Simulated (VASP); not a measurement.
# Sc5S (F-43m) in VASP: single point with PBE

Aim: the single point of Sc5S with PBE.

Everything below comes from runs of VASP 6.6.1. Logs are shortened: lines on timing, memory, paths and dates and some standing lists are left out, and cuts for length are marked.

### Step 1. The cell of the first run

Symmetry: F-43m, No. 216, cubic system. The conventional cell has a = 8.380 Å, b = 8.380 Å, c = 8.380 Å, α = 90.00°, β = 90.00°, γ = 90.00°. Sc (site symmetry 3m) has 9 Sc at 2.90 to 3.47 Å and 3 S at 3.48 Å within 3.8 Å. Sc (site symmetry -43m) has 12 Sc at 3.47 Å and 4 S at 3.63 Å within 4.6 Å. S (site symmetry -43m) has 16 Sc at 3.48 to 3.63 Å within 4.6 Å.

The cell was generated, and may not be a known phase.

### Step 2. Single point, PBE

Input file INCAR:

```
SYSTEM = Sc5S
  PREC = Accurate
  ENCUT = 500
  EDIFF = 1E-6
  ISMEAR = 0
  SIGMA = 0.2
  LREAL = .FALSE.
  LASPH = .TRUE.
  NELM = 120
  ALGO = Normal
  ISIF = 2
  LWAVE = .FALSE.
  LCHARG = .FALSE.
  GGA = PE
  NBANDS = 40
  GGA_COMPAT = .FALSE.
```

Input file KPOINTS:

```
regular mesh
0
G
  4 4 4
  0 0 0
```

Input file POSCAR:

```
Sc5S
1.0
    0.0000000000      4.1900643968      4.1900643968
    4.1900643968      0.0000000000      4.1900643968
    4.1900643968      4.1900643968      0.0000000000
Sc S
5 1
Direct
    0.3774660022      0.8676019935      0.3774660022
    0.3774660022      0.3774660022      0.3774660022
    0.7500000000      0.7500000000      0.7500000000
    0.8676019935      0.3774660022      0.3774660022
    0.3774660022      0.3774660022      0.8676019935
    0.0000000000      0.0000000000      0.0000000000
```

Potentials or basis: VASP PAW PBE potentials, release 64 (Sc_sv, S).

On the command line:

```console
> cat potpaw_PBE.64/Sc_sv/POTCAR potpaw_PBE.64/S/POTCAR > POTCAR
> mpirun -np 1 vasp_std > vasp.out
```

OUTCAR:

```text
SYSTEM = Sc5S
   PREC = Accurate
   ENCUT = 500
   EDIFF = 1E-6
   ISMEAR = 0
   LREAL = .FALSE.
   LASPH = .TRUE.
   NELM = 120
   ISIF = 2
   GGA = PE

 ion  position               nearest neighbor table
   1  0.377  0.868  0.377-   2 2.90   4 2.90   5 2.90   5 3.02   2 3.02   4 3.02
   2  0.377  0.377  0.377-   1 2.90   4 2.90   5 2.90   5 3.02   1 3.02   4 3.02
   3  0.750  0.750  0.750-
   4  0.868  0.377  0.377-   1 2.90   2 2.90   5 2.90   2 3.02   5 3.02   1 3.02
   5  0.377  0.377  0.868-   1 2.90   2 2.90   4 2.90   2 3.02   1 3.02   4 3.02
   6  0.000  0.000  0.000-

  LATTYP: Found a face centered cubic cell.
 ALAT       =     8.3801287936

  Lattice vectors:

 A1 = (   0.0000000000,   4.1900643968,   4.1900643968)
 A2 = (   4.1900643968,   0.0000000000,   4.1900643968)
 A3 = (   4.1900643968,   4.1900643968,   0.0000000000)

Analysis of symmetry for initial positions (statically):
=====================================================================
 Subroutine PRICEL returns:
 Original cell was already a primitive cell.

 Routine SETGRP: Setting up the symmetry group for a
 face centered cubic supercell.

 Subroutine GETGRP returns: Found 24 space group operations
 (whereof 24 operations were pure point group operations)
 out of a pool of 48 trial point group operations.

The static configuration has the point symmetry T_d .

Analysis of symmetry for dynamics (positions and initial velocities):
=====================================================================
 Subroutine PRICEL returns:
 Original cell was already a primitive cell.

 Routine SETGRP: Setting up the symmetry group for a
 face centered cubic supercell.

 Subroutine GETGRP returns: Found 24 space group operations
 (whereof 24 operations were pure point group operations)
 out of a pool of 48 trial point group operations.

The dynamic configuration has the point symmetry T_d .

 Subroutine INISYM returns: Found 24 space group operations
 (whereof 24 operations are pure point group operations),
 and found     1 'primitive' translations

----------------------------------------------------------------------------------------

                                     Primitive cell

  volume of cell :     147.1269

  direct lattice vectors                    reciprocal lattice vectors
     0.000000000  4.190064397  4.190064397    -0.119329908  0.119329908  0.119329908
     4.190064397  0.000000000  4.190064397     0.119329908 -0.119329908  0.119329908
     4.190064397  4.190064397  0.000000000     0.119329908  0.119329908 -0.119329908

  length of vectors
     5.925645897  5.925645897  5.925645897     0.206685464  0.206685464  0.206685464

  position of ions in fractional coordinates (direct lattice)
     0.377466002  0.867601994  0.377466002
     0.377466002  0.377466002  0.377466002
     0.750000000  0.750000000  0.750000000
     0.867601994  0.377466002  0.377466002
     0.377466002  0.377466002  0.867601994
     0.000000000  0.000000000  0.000000000

  ion indices of the primitive-cell ions
   primitive index   ion index
                 1           1
                 2           2
                 3           3
                 4           4
                 5           5
                 6           6

----------------------------------------------------------------------------------------

 KPOINTS: regular mesh

Automatic generation of k-mesh.
 Grid dimensions read from file:
 generate k-points for:    4    4    4

 Generating k-lattice:

  Cartesian coordinates                     Fractional coordinates (reciprocal lattice)
    -0.029832477  0.029832477  0.029832477     0.250000000  0.000000000  0.000000000
     0.029832477 -0.029832477  0.029832477     0.000000000  0.250000000  0.000000000
     0.029832477  0.029832477 -0.029832477     0.000000000  0.000000000  0.250000000

  Length of vectors
     0.051671366  0.051671366  0.051671366

  Shift w.r.t. Gamma in fractional coordinates (k-lattice)
     0.000000000  0.000000000  0.000000000

 Subroutine IBZKPT returns following result:
 ===========================================

 Found      8 irreducible k-points:

 Following reciprocal coordinates:
            Coordinates               Weight
  0.000000  0.000000  0.000000      1.000000
  0.250000  0.000000  0.000000      8.000000
  0.500000  0.000000  0.000000      4.000000
  0.250000  0.250000  0.000000      6.000000
  0.500000  0.250000  0.000000     24.000000
 -0.250000  0.250000  0.000000     12.000000
  0.500000  0.500000  0.000000      3.000000
 -0.250000  0.500000  0.250000      6.000000
   k-points           NKPTS =      8   k-points in BZ     NKDIM =      8   number of bands    NBANDS=     40
   number of dos      NEDOS =    301   number of ions     NIONS =      6
   total plane-waves  NPLWV = 110592
   dimension x,y,z NGX =    48 NGY =   48 NGZ =   48
   dimension x,y,z NGXF=    96 NGYF=   96 NGZF=   96
   ions per type =               5   1
   NGX,Y,Z   is equivalent  to a cutoff of  13.47, 13.47, 13.47 a.u.
   NGXF,Y,Z  is equivalent  to a cutoff of  26.93, 26.93, 26.93 a.u.
 SYSTEM =  Sc5S
   PREC   = accura    normal or accurate (medium, high low for compatibility)
   ISTART =      0    job   : 0-new  1-cont  2-samecut
   ICHARG =      2    charge: 1-file 2-atom 10-const
   ISPIN  =      1    spin polarized calculation?
   LNONCOLLINEAR =      F non collinear calculations
   LSORBIT =      F    spin-orbit coupling
   LASPH  =      T    aspherical Exc in radial PAW
   ENCUT  =  500.0 eV  36.75 Ry    6.06 a.u.  10.80 10.80 10.80*2*pi/ulx,y,z
   NELM   =    120;   NELMIN=  2; NELMDL= -5     # of ELM steps
   EDIFF  = 0.1E-05   stopping-criterion for ELM
   LREAL  =      F    real-space projection
   EDIFFG = 0.1E-04   stopping-criterion for IOM
   NSW    =      0    number of steps for IOM
   IBRION =     -1    ionic relax: 0-MD 1-quasi-New 2-CG
   NFREE  =      0    steps in history (QN), initial steepest desc. (CG)
   ISIF   =      2    stress and relaxation
   ISYM   =      2    0-nonsym 1-usesym 2-fastsym
   POTIM  = 0.5000    time-step for ionic-motion
   TEBEG  =    0.0;   TEEND  =   0.0 temperature during run
   PSTRESS=    0.0 pullay stress
   NELECT =      61.0000    total number of electrons
   NUPDOWN=      -1.0000    fix difference up-down
   EMIN   =  10.00;   EMAX   =-10.00  energy-range for DOS
   EFERMI =   0.00;   METHOD = LEGACY
   ISMEAR =     0;   SIGMA  =   0.20  broadening in eV -4-tet -1-fermi 0-gaus
   EFERMI_NEDOS =   21; number of points for ismear=-14 and -15
   IALGO  =     38    algorithm
   IMIX   =      4    mixing-type and parameters
     AMIX     =   0.40;   BMIX     =  1.00
     AMIX_MAG =   1.60;   BMIX_MAG =  1.00
  volume/ion in A,a.u.               =      24.52       165.48
  Fermi-wavevector in a.u.,A,eV,Ry     =   1.220733  2.306851 20.275259  1.490189
  Thomas-Fermi vector in A             =   2.355940
   LORBIT       =      0    0 simple, 1 ext, 2 COOP (PROOUT), +10 PAW based schemes
   GGA     = PE    functional components
   LHFCALC =     F    Hartree Fock is set to
   AEXX    =    0.0000 exact exchange contribution
   IVDW    =     0    specifies the selected vdW correction
   LEPSILON=     F    determine dielectric tensor
   LRPA    =     F    only Hartree local field effects (RPA)
 non-spin polarized calculation
 Gauss-broadening in eV      SIGMA  =   0.20
  energy-cutoff  :      500.00
  volume of cell :      147.13
 maximum number of plane-waves:      3750
 NGX is ok and might be reduce to    48

 number of electron      61.0000002 magnetization

 Free energy of the ion-electron system (eV)
  ---------------------------------------------------
  ext. energy  EPLUGINS =         0.00000000
  ---------------------------------------------------
  free energy    TOTEN  =       -33.68544202 eV

  energy without entropy =      -33.43297901  energy(sigma->0) =      -33.55921051

 E-fermi :   3.9460     XC(G=0):  -9.6889

 val. band max:        3.9357191653   @ k =   0.0000   0.0000   0.0000
 cond. band min:       3.9470565518   @ k =  -0.2500   0.5000   0.2500
 fundamental gap:      0.0113373865
 Fermi energy:         3.9460107354

 k-point     1 :       0.0000    0.0000    0.0000
  band No.  band energies     occupation
      1     -46.0375      2.00000
      2     -45.5900      2.00000
      3     -45.4623      2.00000
      4     -45.4623      2.00000
      5     -45.4623      2.00000
      6     -24.6761      2.00000
[... 32 lines left out ...]
     39       5.7552      0.00000
     40       5.9136      0.00000

 k-point     2 :       0.2500    0.0000    0.0000
  band No.  band energies     occupation
      1     -46.0374      2.00000
      2     -45.5776      2.00000
      3     -45.4752      2.00000
      4     -45.4623      2.00000
      5     -45.4623      2.00000
      6     -24.6491      2.00000
[... 32 lines left out ...]
     39       5.8344      0.00000
     40       5.8344      0.00000

 k-point     3 :       0.5000    0.0000    0.0000
  band No.  band energies     occupation
      1     -46.0372      2.00000
      2     -45.5607      2.00000
      3     -45.4926      2.00000
      4     -45.4623      2.00000
      5     -45.4623      2.00000
      6     -24.6493      2.00000
[... 32 lines left out ...]
     39       6.0182      0.00000
     40       6.0189      0.00000

 k-point     4 :       0.2500    0.2500    0.0000
  band No.  band energies     occupation
      1     -46.0373      2.00000
      2     -45.5726      2.00000
      3     -45.4803      2.00000
      4     -45.4623      2.00000
      5     -45.4623      2.00000
      6     -24.6473      2.00000
[... 32 lines left out ...]
     39       5.5945      0.00000
     40       5.5945      0.00000

 k-point     5 :       0.5000    0.2500    0.0000
  band No.  band energies     occupation
      1     -46.0372      2.00000
      2     -45.5525      2.00000
      3     -45.5008      2.00000
      4     -45.4624      2.00000
      5     -45.4623      2.00000
      6     -24.6481      2.00000
[... 32 lines left out ...]
     39       5.6773      0.00000
     40       5.7511      0.00000

 k-point     6 :      -0.2500    0.2500    0.0000
  band No.  band energies     occupation
      1     -46.0372      2.00000
      2     -45.5606      2.00000
      3     -45.4926      2.00000
      4     -45.4623      2.00000
      5     -45.4623      2.00000
      6     -24.6488      2.00000
[... 32 lines left out ...]
     39       5.7469      0.00000
     40       5.9577      0.00000

 k-point     7 :       0.5000    0.5000    0.0000
  band No.  band energies     occupation
      1     -46.0372      2.00000
      2     -45.5401      2.00000
      3     -45.5134      2.00000
      4     -45.4624      2.00000
      5     -45.4624      2.00000
      6     -24.6453      2.00000
[... 32 lines left out ...]
     39       5.1583      0.00000
     40       5.2312      0.00000

 k-point     8 :      -0.2500    0.5000    0.2500
  band No.  band energies     occupation
      1     -46.0372      2.00000
      2     -45.5401      2.00000
      3     -45.5134      2.00000
      4     -45.4624      2.00000
      5     -45.4623      2.00000
      6     -24.6477      2.00000
[... 32 lines left out ...]
     39       5.4549      0.00000
     40       5.4800      0.00000

------------------------ aborting loop because EDIFF is reached ----------------------------------------

  FORCE on cell =-STRESS in cart. coord.  units (eV):
  Direction    XX          YY          ZZ          XY          YZ          ZX
  --------------------------------------------------------------------------------------
  -------------------------------------------------------------------------------------
  Total        0.2257764      0.2257764      0.2257764      0.0000000      0.0000000     -0.0000000
  in kB        2.4586519      2.4586519      2.4586519      0.0000000      0.0000000     -0.0000000
  external PRESSURE =       2.4586519 kB  Pullay stress =       0.0000000 kB

 VOLUME and BASIS-vectors are now :
 -----------------------------------------------------------------------------
  energy-cutoff  :      500.00
  volume of cell :      147.13
      direct lattice vectors                 reciprocal lattice vectors
     0.000000000  4.190064397  4.190064397    -0.119329908  0.119329908  0.119329908
     4.190064397  0.000000000  4.190064397     0.119329908 -0.119329908  0.119329908
     4.190064397  4.190064397  0.000000000     0.119329908  0.119329908 -0.119329908

 POSITION                                       TOTAL-FORCE (eV/Angst)
 -----------------------------------------------------------------------------------
      5.21692      3.16321      5.21692         0.005406     -0.005406      0.005406
      3.16321      3.16321      3.16321        -0.005406     -0.005406     -0.005406
      6.28510      6.28510      6.28510        -0.000000      0.000000     -0.000000
      3.16321      5.21692      5.21692        -0.005406      0.005406      0.005406
      5.21692      5.21692      3.16321         0.005406      0.005406     -0.005406
      0.00000      0.00000      0.00000        -0.000000      0.000000     -0.000000
 -----------------------------------------------------------------------------------
    total drift:                               -0.000001     -0.000001     -0.000001

  FREE ENERGIE OF THE ION-ELECTRON SYSTEM (eV)
  ---------------------------------------------------
  free  energy   TOTEN  =       -33.6854420222 eV

  energy  without entropy=      -33.4329790069  energy(sigma->0) =      -33.55921051
```

Wall time 70 s (1 thread of Intel Xeon (Emerald Rapids), shared host); peak memory 0.32 GiB.

What came out:

```
Free energy            : -33.6854 eV
Pressure               : 0.2 GPa
Largest force          : 0.009 eV/Å
Band gap on the k mesh : zero (an odd number of electrons rules out a gap without spin polarisation)
```

Forces in eV/Å, atoms in the order of the input:
```
Sc   0.005 -0.005  0.005
Sc  -0.005 -0.005 -0.005
Sc   0.000  0.000  0.000
Sc  -0.005  0.005  0.005
Sc   0.005  0.005 -0.005
S    0.000  0.000  0.000
```

Levels at points of the mesh, in eV from the Fermi level:
```tsv
k point	band 26	band 27	band 28	band 29	band 30	band 31	band 32	band 33	band 34	band 35
(0.00, 0.00, 0.00)	-1.70	-1.06	-1.06	-1.06	-0.01	-0.01	-0.01	0.19	0.19	0.90
(0.50, 0.00, 0.00)	-1.52	-0.84	-0.84	-0.51	-0.05	-0.05	0.19	0.47	0.55	0.55
(0.50, 0.50, 0.00)	-1.54	-0.89	-0.47	-0.47	-0.09	0.11	0.25	0.60	0.66	0.88
```
